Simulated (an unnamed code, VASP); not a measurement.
# CuO: VASP beside the unnamed code

Contents of INCAR:

```
ALGO     = Normal         # electronic algorithm
EDIFF    = 1E-6           # SCF threshold, eV
ENCUT    = 820            # plane-wave cutoff, eV
GGA      = RP             # functional
GGA_COMPAT= False        
ISIF     = 2              # what is computed and relaxed
ISMEAR   = -1             # smearing method
LASPH    = True           # aspherical terms in the spheres
LCHARG   = False          # write CHGCAR
LREAL    = False          # projectors in reciprocal space
LWAVE    = False          # write WAVECAR
NBANDS   = 33             # bands
NELM     = 120            # most SCF steps
PREC     = Accurate       # precision mode
SIGMA    = 0.05           # smearing width, eV
```

Contents of KPOINTS:

```
k-points
0
Gamma
  10 10 5
```

The input POSCAR:

```
CuO
1.0
    2.3507941185     -1.7635352256      0.0742345327
    2.3611741645      1.7777399208      0.0490929707
   -0.7219804780     -0.0397318136      5.2296646520
Cu O
2 2
Direct
    0.0142532200      0.4796454100      0.0604322300
    0.4708797100      0.1540682100      0.4741201700
    0.5692681500      0.2960328600      0.2639427200
    0.4455989200      0.5702535100      0.7015048700
```

Contents of input.yaml:

```yaml
crystal:
  lattice:
    - [2.3507941185, -1.7635352256, 0.0742345327]
    - [2.3611741645, 1.7777399208, 0.0490929707]
    - [-0.721980478, -0.0397318136, 5.229664652]
  atoms:
    - { symbol: Cu, position: [0.01425322, 0.47964541, 0.06043223] }
    - { symbol: Cu, position: [0.47087971, 0.15406821, 0.47412017] }
    - { symbol: O, position: [0.56926815, 0.29603286, 0.26394272] }
    - { symbol: O, position: [0.44559892, 0.57025351, 0.70150487] }
hamiltonian:
  xc: rpbe
  pseudopotentials: { kind: paw }
kpoints:
  mp_grid: { grid: [10, 10, 5] }
scf:
  occupations: { method: fermi_dirac, width: 0.05 }
output:
  forces: true
  stress: true
  eigenvalues: true
  write_density: true
  write_potential: true
  elf: true
  volumetric_format: npy
```

Alike in both runs: task single point; functional RPBE; k mesh 10 × 10 × 5; occupations fermi-dirac, width 0.05 eV; no spin polarisation.

|  | VASP | unnamed code |
| --- | --- | --- |
| version | VASP 6.6.1 | unnamed code |
| potentials or method | VASP PAW PBE potentials, release 64 (Cu_sv_GW, O) | unnamed-code PAW |
| plane-wave cutoff (eV) | 820 | 420 |
| valence electrons in the cell | 50 | 50 |

```tsv
	VASP	unnamed code	unnamed code less VASP
gap on the k mesh at the Fermi level (eV)	none	none	-
rms of the force components (eV/Å)	15.539	15.333	-0.2056
```

VASP's potentials were made for PBE, not for RPBE. Atom by atom the forces differ by 0.211 eV/Å (rms over components). A gap of «none» marks a metal or a gap that the smearing closes. With one functional, cell and mesh, what is left measures potentials, basis and numerics.

How long it took:

|  | VASP | unnamed code |
| --- | --- | --- |
| wall time | not given | 17 s |
| run on | 1 core | 2 threads |
| processor | Intel Xeon 6975P-C (Granite Rapids) | Arm Neoverse V2 |
| launch command | `mpirun -np 1 vasp_std > vasp.out` | `dft run input.yaml --threads 2 --pin off --max-ram 5632MiB --backend cpu --events-out ev --progress --plain --runs-dir out` |

Each time is that of a single run on a shared host, so it is rough. A time includes anything else that the run computed. The unnamed code was a development build.
